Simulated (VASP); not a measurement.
# Ga3Se (P1) in VASP: single point with PBE+D3(BJ)

Aim: the single point of Ga3Se with PBE+D3(BJ).

All numbers are computed with VASP 6.6.1; they aren't measurements. Logs are shortened: lines on timing, memory, paths and dates and some standing lists are left out, and cuts for length are marked.

### 1 The cell of the first run

The typed cell holds 4 atoms: a = 4.573 Å, b = 4.375 Å, c = 4.301 Å, α = 88.00°, β = 93.33°, γ = 92.17°.

### 2 Single point, PBE+D3(BJ)

INCAR reads:

```
PREC     = Accurate       # precision mode
ENCUT    = 520            # plane-wave cutoff, eV
EDIFF    = 1E-6           # SCF threshold, eV
ISMEAR   = -1             # smearing method
SIGMA    = 0.15           # smearing width, eV
LREAL    = False          # projectors in reciprocal space
LASPH    = True           # aspherical terms in the spheres
NELM     = 60             # most SCF steps
ALGO     = Normal         # electronic algorithm
ISIF     = 2              # what is computed and relaxed
LWAVE    = False          # write WAVECAR
LCHARG   = False          # write CHGCAR
GGA      = PE             # functional
IVDW     = 12             # dispersion correction
NBANDS   = 30             # bands
```

KPOINTS reads:

```
Automatic mesh
0
Gamma
  3 3 3
  0.5 0.5 0.5
```

POSCAR reads:

```
Ga3Se
1.0
    4.5725400000      0.0000000000      0.0000000000
   -0.1658900973      4.3717877327      0.0000000000
   -0.2496431507      0.1405439907      4.2916575522
Ga Se
3 1
Direct
    0.0107000000      0.4987000000      0.4914000000
    0.4976000000      0.0011000000      0.4926000000
    0.4931000000      0.5070000000      0.0046000000
    0.0054000000      0.0025000000      0.0128000000
```

Potentials or basis: VASP PAW PBE potentials, release 64 (Ga_d, Se).

On the command line:

```
> cat potpaw_PBE.64/Ga_d/POTCAR potpaw_PBE.64/Se/POTCAR > POTCAR
> mpirun -np 1 vasp_std > vasp.out
```

OUTCAR:

```text
PREC = Accurate
   ENCUT = 520
   EDIFF = 1E-6
   ISMEAR = -1
   LREAL = False
   LASPH = True
   NELM = 60
   ISIF = 2
   GGA = PE
   IVDW = 12
 IVDW          = 12

 ion  position               nearest neighbor table
   1  0.011  0.499  0.491-
   2  0.498  0.001  0.493-
   3  0.493  0.507  0.005-
   4  0.005  0.002  0.013-

  LATTYP: Found a triclinic cell.
 ALAT       =     6.0273346285
 B/A-ratio  =     0.7258488652
 C/A-ratio  =     1.0109063766
 COS(alpha) =     0.0038525760
 COS(beta)  =     0.4754691182
 COS(gamma) =     0.7009773469

  Lattice vectors:

 A1 = (  -0.0837530534,  -4.2312437420,   4.2916575522)
 A2 = (   0.1658900973,  -4.3717877327,   0.0000000000)
 A3 = (   4.3228968493,   0.1405439907,   4.2916575522)

Analysis of symmetry for initial positions (statically):
=====================================================================
 Subroutine PRICEL returns:
 Original cell was already a primitive cell.

 Routine SETGRP: Setting up the symmetry group for a
 triclinic supercell.

 Subroutine GETGRP returns: Found  1 space group operations
 (whereof  1 operations were pure point group operations)
 out of a pool of  2 trial point group operations.

The static configuration has the point symmetry C_1 .

Analysis of symmetry for dynamics (positions and initial velocities):
=====================================================================
 Subroutine PRICEL returns:
 Original cell was already a primitive cell.

 Routine SETGRP: Setting up the symmetry group for a
 triclinic supercell.

 Subroutine GETGRP returns: Found  1 space group operations
 (whereof  1 operations were pure point group operations)
 out of a pool of  2 trial point group operations.

The dynamic configuration has the point symmetry C_1 .

 Subroutine INISYM returns: Found  1 space group operations
 (whereof  1 operations are pure point group operations),
 and found     1 'primitive' translations

----------------------------------------------------------------------------------------

                                     Primitive cell

  volume of cell :      85.7910

  direct lattice vectors                    reciprocal lattice vectors
     4.572540000  0.000000000  0.000000000     0.218696829  0.008298582  0.012449700
    -0.165890097  4.371787733  0.000000000     0.000000000  0.228739376 -0.007490799
    -0.249643151  0.140543991  4.291657552     0.000000000  0.000000000  0.233010204

  length of vectors
     4.572540000  4.374934000  4.301209000     0.219208040  0.228861999  0.233010204

  position of ions in fractional coordinates (direct lattice)
     0.010700000  0.498700000  0.491400000
     0.497600000  0.001100000  0.492600000
     0.493100000  0.507000000  0.004600000
     0.005400000  0.002500000  0.012800000

  ion indices of the primitive-cell ions
   primitive index   ion index
                 1           1
                 2           2
                 3           3
                 4           4

----------------------------------------------------------------------------------------

 KPOINTS: Automatic mesh

Automatic generation of k-mesh.
 Grid dimensions read from file:
 generate k-points for:    3    3    3

 Generating k-lattice:

  Cartesian coordinates                     Fractional coordinates (reciprocal lattice)
     0.072898943  0.002766194  0.004149900     0.333333333  0.000000000  0.000000000
     0.000000000  0.076246459 -0.002496933     0.000000000  0.333333333  0.000000000
     0.000000000  0.000000000  0.077670068     0.000000000  0.000000000  0.333333333

  Length of vectors
     0.073069347  0.076287333  0.077670068

  Shift w.r.t. Gamma in fractional coordinates (k-lattice)
     0.500000000  0.500000000  0.500000000

 Subroutine IBZKPT returns following result:
 ===========================================

 Found     14 irreducible k-points:

 Following reciprocal coordinates:
            Coordinates               Weight
  0.166667  0.166667  0.166667      2.000000
  0.500000  0.166667  0.166667      2.000000
 -0.166667  0.166667  0.166667      2.000000
  0.166667  0.500000  0.166667      2.000000
  0.500000  0.500000  0.166667      2.000000
 -0.166667  0.500000  0.166667      2.000000
  0.166667 -0.166667  0.166667      2.000000
  0.500000 -0.166667  0.166667      2.000000
 -0.166667 -0.166667  0.166667      2.000000
  0.166667  0.166667  0.500000      2.000000
  0.500000  0.166667  0.500000      2.000000
 -0.166667  0.166667  0.500000      2.000000
  0.166667  0.500000  0.500000      2.000000
  0.500000  0.500000  0.500000      1.000000
   k-points           NKPTS =     14   k-points in BZ     NKDIM =     14   number of bands    NBANDS=     30
   number of dos      NEDOS =    301   number of ions     NIONS =      4
   total plane-waves  NPLWV =  41472
   dimension x,y,z NGX =    36 NGY =   36 NGZ =   32
   dimension x,y,z NGXF=    72 NGYF=   72 NGZF=   64
   ions per type =               3   1
   NGX,Y,Z   is equivalent  to a cutoff of  13.09, 13.68, 12.37 a.u.
   NGXF,Y,Z  is equivalent  to a cutoff of  26.18, 27.36, 24.74 a.u.
 SYSTEM =  unknown system
   PREC   = accura    normal or accurate (medium, high low for compatibility)
   ISTART =      0    job   : 0-new  1-cont  2-samecut
   ICHARG =      2    charge: 1-file 2-atom 10-const
   ISPIN  =      1    spin polarized calculation?
   LNONCOLLINEAR =      F non collinear calculations
   LSORBIT =      F    spin-orbit coupling
   LASPH  =      T    aspherical Exc in radial PAW
   ENCUT  =  520.0 eV  38.22 Ry    6.18 a.u.   8.50  8.13  8.00*2*pi/ulx,y,z
   NELM   =     60;   NELMIN=  2; NELMDL= -5     # of ELM steps
   EDIFF  = 0.1E-05   stopping-criterion for ELM
   LREAL  =      F    real-space projection
   EDIFFG = 0.1E-04   stopping-criterion for IOM
   NSW    =      0    number of steps for IOM
   IBRION =     -1    ionic relax: 0-MD 1-quasi-New 2-CG
   NFREE  =      0    steps in history (QN), initial steepest desc. (CG)
   ISIF   =      2    stress and relaxation
   ISYM   =      2    0-nonsym 1-usesym 2-fastsym
   POTIM  = 0.5000    time-step for ionic-motion
   TEBEG  =    0.0;   TEEND  =   0.0 temperature during run
   PSTRESS=    0.0 pullay stress
   NELECT =      45.0000    total number of electrons
   NUPDOWN=      -1.0000    fix difference up-down
   EMIN   =  10.00;   EMAX   =-10.00  energy-range for DOS
   EFERMI =   0.00;   METHOD = LEGACY
   ISMEAR =    -1;   SIGMA  =   0.15  broadening in eV -4-tet -1-fermi 0-gaus
   EFERMI_NEDOS =   21; number of points for ismear=-14 and -15
   IALGO  =     38    algorithm
   IMIX   =      4    mixing-type and parameters
     AMIX     =   0.40;   BMIX     =  1.00
     AMIX_MAG =   1.60;   BMIX_MAG =  1.00
  volume/ion in A,a.u.               =      21.45       144.74
  Fermi-wavevector in a.u.,A,eV,Ry     =   1.320277  2.494962 23.716749  1.743132
  Thomas-Fermi vector in A             =   2.450115
   LORBIT       =      0    0 simple, 1 ext, 2 COOP (PROOUT), +10 PAW based schemes
   GGA     = PE    functional components
   LHFCALC =     F    Hartree Fock is set to
   AEXX    =    0.0000 exact exchange contribution
   IVDW    =    12    specifies the selected vdW correction
   LEPSILON=     F    determine dielectric tensor
   LRPA    =     F    only Hartree local field effects (RPA)
 non-spin polarized calculation
  energy-cutoff  :      520.00
  volume of cell :       85.79
 maximum number of plane-waves:      2324
 NGX is ok and might be reduce to    36
   NGX = 17   NGY = 17   NGZ = 15

 number of electron      44.9999987 magnetization

 Free energy of the ion-electron system (eV)
  ---------------------------------------------------
  ext. energy  EPLUGINS =         0.00000000
  ---------------------------------------------------
  free energy    TOTEN  =       -12.67034489 eV

  energy without entropy =      -12.61646592  energy(sigma->0) =      -12.64340541

 E-fermi :   4.5619     XC(G=0): -10.3323

 val. band max:        4.4442718256   @ k =   0.5000   0.5000   0.1667
 cond. band min:       5.0624847239   @ k =   0.1667   0.5000   0.5000
 fundamental gap:      0.6182128983
 Fermi energy:         4.5619462338

 k-point     1 :       0.1667    0.1667    0.1667
  band No.  band energies     occupation
      1     -10.2676      2.00000
      2     -10.2429      2.00000
      3     -10.2258      2.00000
      4     -10.2204      2.00000
      5     -10.2150      2.00000
      6     -10.1741      2.00000
[... 22 lines left out ...]
     29      10.2686      0.00000
     30      11.5074      0.00000

 k-point     2 :       0.5000    0.1667    0.1667
  band No.  band energies     occupation
      1     -10.2619      2.00000
      2     -10.2420      2.00000
      3     -10.2262      2.00000
      4     -10.1915      2.00000
      5     -10.1801      2.00000
      6     -10.1578      2.00000
[... 22 lines left out ...]
     29      10.2805      0.00000
     30      10.4703      0.00000

 k-point     3 :      -0.1667    0.1667    0.1667
  band No.  band energies     occupation
      1     -10.2754      2.00000
      2     -10.2571      2.00000
      3     -10.2354      2.00000
      4     -10.2238      2.00000
      5     -10.2188      2.00000
      6     -10.1878      2.00000
[... 22 lines left out ...]
     29      10.4539      0.00000
     30      12.2264      0.00000

 k-point     4 :       0.1667    0.5000    0.1667
  band No.  band energies     occupation
      1     -10.2311      2.00000
      2     -10.2202      2.00000
      3     -10.2174      2.00000
      4     -10.1960      2.00000
      5     -10.1604      2.00000
      6     -10.1574      2.00000
[... 22 lines left out ...]
     29      10.3163      0.00000
     30      10.4644      0.00000

 k-point     5 :       0.5000    0.5000    0.1667
  band No.  band energies     occupation
      1     -10.2797      2.00000
      2     -10.2079      2.00000
      3     -10.1986      2.00000
      4     -10.1946      2.00000
      5     -10.1746      2.00000
      6     -10.1644      2.00000
[... 22 lines left out ...]
     29      10.6845      0.00000
     30      11.9476      0.00000
[... 196 lines left out ...]
     29      10.8758      0.00000
     30      11.9592      0.00000

 k-point    12 :      -0.1667    0.1667    0.5000
  band No.  band energies     occupation
      1     -10.2352      2.00000
      2     -10.2171      2.00000
      3     -10.2116      2.00000
      4     -10.2042      2.00000
      5     -10.1745      2.00000
      6     -10.1642      2.00000
[... 22 lines left out ...]
     29      10.6956      0.00000
     30      11.2334      0.00000

 k-point    13 :       0.1667    0.5000    0.5000
  band No.  band energies     occupation
      1     -10.2779      2.00000
      2     -10.2454      2.00000
      3     -10.2243      2.00000
      4     -10.2033      2.00000
      5     -10.1582      2.00000
      6     -10.1462      2.00000
[... 22 lines left out ...]
     29      10.9878      0.00000
     30      13.0395      0.00000

 k-point    14 :       0.5000    0.5000    0.5000
  band No.  band energies     occupation
      1     -10.3571      2.00000
      2     -10.2456      2.00000
      3     -10.2333      2.00000
      4     -10.2207      2.00000
      5     -10.1850      2.00000
      6     -10.1748      2.00000
[... 22 lines left out ...]
     29      13.4824      0.00000
     30      13.7063      0.00000

------------------------ aborting loop because EDIFF is reached ----------------------------------------

 Edisp (eV)   -1.19019

 E8    (eV) :    -0.5355

  FORCE on cell =-STRESS in cart. coord.  units (eV):
  Direction    XX          YY          ZZ          XY          YZ          ZX
  --------------------------------------------------------------------------------------
  -------------------------------------------------------------------------------------
  Total      -1.91414    -1.32500    -1.25464     0.44025    -0.39579     0.55687
  in kB     -35.74718   -24.74487   -23.43091     8.22184    -7.39152    10.39978
  external pressure =      -27.97 kB  Pullay stress =        0.00 kB

 VOLUME and BASIS-vectors are now :
 -----------------------------------------------------------------------------
  energy-cutoff  :      520.00
  volume of cell :       85.79
      direct lattice vectors                 reciprocal lattice vectors
     4.572540000  0.000000000  0.000000000     0.218696829  0.008298582  0.012449700
    -0.165890097  4.371787733  0.000000000     0.000000000  0.228739376 -0.007490799
    -0.249643151  0.140543991  4.291657552     0.000000000  0.000000000  0.233010204

 POSITION                                       TOTAL-FORCE (eV/Angst)
 -----------------------------------------------------------------------------------
     -0.15648      2.24927      2.10892        -0.123184     -0.012963      0.148941
      2.15214      0.07404      2.11407         0.117956      0.022791      0.167042
      2.16946      2.21714      0.01974         0.110475     -0.007459     -0.157384
      0.02108      0.01273      0.05493        -0.105247     -0.002370     -0.158599
 -----------------------------------------------------------------------------------
    total drift:                                0.001301     -0.000108     -0.002096

  FREE ENERGIE OF THE ION-ELECTRON SYSTEM (eV)
  ---------------------------------------------------
  free  energy   TOTEN  =       -13.8605305467 eV

  energy  without entropy=      -13.8066515751  energy(sigma->0) =      -13.83359106
```

Wall time 25 s (1 thread of Intel Xeon Platinum 8375C at 2.90GHz (Ice Lake), shared host); peak memory 0.21 GiB.

Results:

```yaml
Free_energy: -13.8605 eV
Pressure: -2.8 GPa
Largest_force: 0.206 eV/Å
Dispersion_energy_per_atom: -0.298 eV
```

Forces in eV/Å, atoms in the order of the input:
```
Ga  -0.123 -0.013  0.149
Ga   0.118  0.023  0.167
Ga   0.110 -0.007 -0.157
Se  -0.105 -0.002 -0.159
```

Levels at points of the mesh, in eV from the Fermi level:
```csv
k point,band 20,band 21,band 22,band 23,band 24,band 25,band 26,band 27
"(0.50, 0.50, 0.50)",-4.82,-4.46,-4.36,-3.21,3.50,4.31,4.69,7.87
```

Caveat: the k points lie up to 0.49 Å⁻¹ apart; three body term missing; pairwise dispersion overbinds metals, which lowers pressure and volume.
